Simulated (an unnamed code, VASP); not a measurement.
**One calculation of Al2Si, two programs**

```
Al Si
1.0
     4.36963   -1.97102    0.02612
     4.36963    1.97102    0.02612
    -1.79522    0.00000    6.55468
Al Si
4 2
Direct
  0.57306 0.07127 0.35630
  0.07127 0.57306 0.85630
  0.25767 0.75541 0.25180
  0.75541 0.25767 0.75180
  0.92692 0.42544 0.14219
  0.42544 0.92692 0.64219
```

Change from the starting cell: the structure that the rattled cell fell into.

Alike in both runs: functional PBE; k mesh 10 × 10 × 6; occupations gaussian, width 0.1 eV; no spin polarisation.

The unnamed code relaxed the structure, and its values are those at the end. VASP's run is a single point on that final structure, the one shown.

```csv
,VASP,unnamed code
version,VASP 6.6.1,unnamed code
potentials or method,"VASP PAW PBE potentials, release 64 (Al, Si), cutoff 520 eV","scalar-relativistic, plane waves, PAW"
valence electrons in the cell,20,20
```

|  | VASP | unnamed code | unnamed code less VASP |
| --- | --- | --- | --- |
| gap on the k mesh at the Fermi level (eV) | none | none | - |
| pressure (GPa) | 0.0 | 0.0 | +0.04 |
| rms of the force components (eV/Å) | 0.004 | 0.004 | 0.0000 |

A gap of «none» marks a metal or a gap that the smearing closes.

Time and hardware:

- unnamed code: 183 s of wall time on 1 thread of an Arm Neoverse V2, started by `dft run input.yaml --threads 1 --pin off --max-ram 2048MiB --backend cpu --events-out ev --progress --plain --runs-dir out`.

Each time is that of a single run on a shared host, so it is rough. The unnamed code's time covers its whole relaxation, of 6 steps. The unnamed code was a development build. These times show the scale of the cost.
